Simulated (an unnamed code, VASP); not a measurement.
## One calculation of Mn, two programs

```
Mn
1.0
     2.40111    0.00000    0.00000
    -1.20055    2.07942    0.00000
     0.00000    0.00000    7.73185
Mn
4
Direct
  0.00000 0.00000 0.00000
  0.00000 0.00000 0.50000
  0.33333 0.66667 0.25000
  0.66667 0.33333 0.75000
```

Alike in both runs: task single point; functional LDA; k mesh 17 × 17 × 5; occupations fermi-dirac, width 0.1 eV; no spin polarisation.

|  | VASP | unnamed code |
| --- | --- | --- |
| version | VASP 6.6.1 | unnamed code |
| potentials or method | VASP PAW LDA potentials, release 64 (Mn_pv), cutoff 520 eV | plane waves (420 eV) with PAW, scalar-relativistic |
| valence electrons in the cell | 52 | 60 |

The unnamed code gave:

```
pressure (GPa)                                                : 14.7
traceless stress, the component that is largest in VASP (GPa) : -0.08
```

Task: What did VASP give for the same quantities?

Result: Pressure (GPa): 15.2; traceless stress, the component that is largest in VASP (GPa): -0.17.

LDA's correlation is that of Perdew and Zunger in VASP and of Perdew and Wang (1992) in the unnamed code. VASP's potentials hold 52 valence electrons a cell and the unnamed code's 60, so a difference there can come from the potentials and not from the codes.

Time and hardware:

|  | VASP | unnamed code |
| --- | --- | --- |
| wall time | not given | 7 s |
| run on | 1 core | 2 threads |
| processor | Intel Xeon 6975P-C (Granite Rapids) | Arm Neoverse N1 |
| launch command | `mpirun -np 1 vasp_std > vasp.out` | not recorded |

Each run was timed once on a shared host, so it is rough. A run may also have computed things that aren't shown. The unnamed code was a development build.
